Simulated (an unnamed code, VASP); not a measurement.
## Al32Cu in VASP and in the unnamed code

```
Al Cu
1.0
     8.10000    0.00000    0.00000
     0.00000    8.10000    0.00000
     0.00000    0.00000    8.10000
Al Cu
32 1
Direct
  0.50007 0.00929 0.99990
  0.74074 0.25066 0.99990
  0.74724 0.00305 0.25267
  0.99994 0.04154 0.00018
  0.25925 0.25066 0.99990
  0.50008 0.49077 0.99990
  0.71041 0.74963 0.00015
  0.25275 0.00299 0.25261
  0.49999 0.25001 0.25307
  0.74683 0.49706 0.25309
  0.49999 0.00329 0.50001
  0.74687 0.25000 0.50000
  0.74744 0.00286 0.74730
  0.99995 0.46191 0.00013
  0.29001 0.74961 0.00016
  0.00002 0.25067 0.25924
  0.25318 0.49711 0.25304
  0.50007 0.75024 0.25924
  0.00002 0.00929 0.49973
  0.25315 0.25000 0.50000
  0.49999 0.49702 0.49999
  0.74074 0.75024 0.49973
  0.25255 0.00279 0.74736
  0.49999 0.24999 0.74680
  0.74699 0.49723 0.74685
  0.99995 0.74964 0.28909
  0.00002 0.49077 0.49972
  0.25925 0.75024 0.49973
  0.00002 0.25065 0.74073
  0.25301 0.49728 0.74691
  0.50007 0.75024 0.74073
  0.99994 0.74959 0.70949
  0.00027 0.75218 0.99910
```

Alike in both runs: functional PBE; k mesh 2 × 2 × 2; occupations fermi-dirac, width 0.15 eV; no spin polarisation.

The unnamed code relaxed the structure, and its values are those at the end. VASP's run is a single point on that final structure, the one shown.

```csv
,VASP,unnamed code
version,VASP 6.6.1,unnamed code
potentials or method,"VASP PAW PBE potentials, release 64 (Al, Cu)","scalar-relativistic, plane waves, PAW"
plane-wave cutoff (eV),520,420
valence electrons in the cell,107,115
```

|  | VASP | unnamed code | unnamed code less VASP |
| --- | --- | --- | --- |
| rms of the force components (eV/Å) | 0.008 | 0.009 | +0.0011 |

With one functional, cell and mesh, what is left measures potentials, basis and numerics. VASP's potentials hold 107 valence electrons a cell and the unnamed code's 115, so a difference there can come from the potentials and not from the codes.

The k mesh is coarse, so the values compare programs but aren't converged.

Run times:

|  | VASP | unnamed code |
| --- | --- | --- |
| wall time | not given | 50 s |
| run on | 1 core | 2 threads |
| processor | AMD EPYC 9R45 (Zen 5) | Arm Neoverse V2 |
| launch command | `mpirun -np 1 vasp_std > vasp.out` | `dft run input.yaml --threads 2 --pin off --max-ram 5120MiB --backend cpu --events-out ev --progress --plain --runs-dir out` |

Each run was timed once on a shared host, so it is rough. The unnamed code's time covers its whole relaxation, of 5 steps. The unnamed code was a development build.
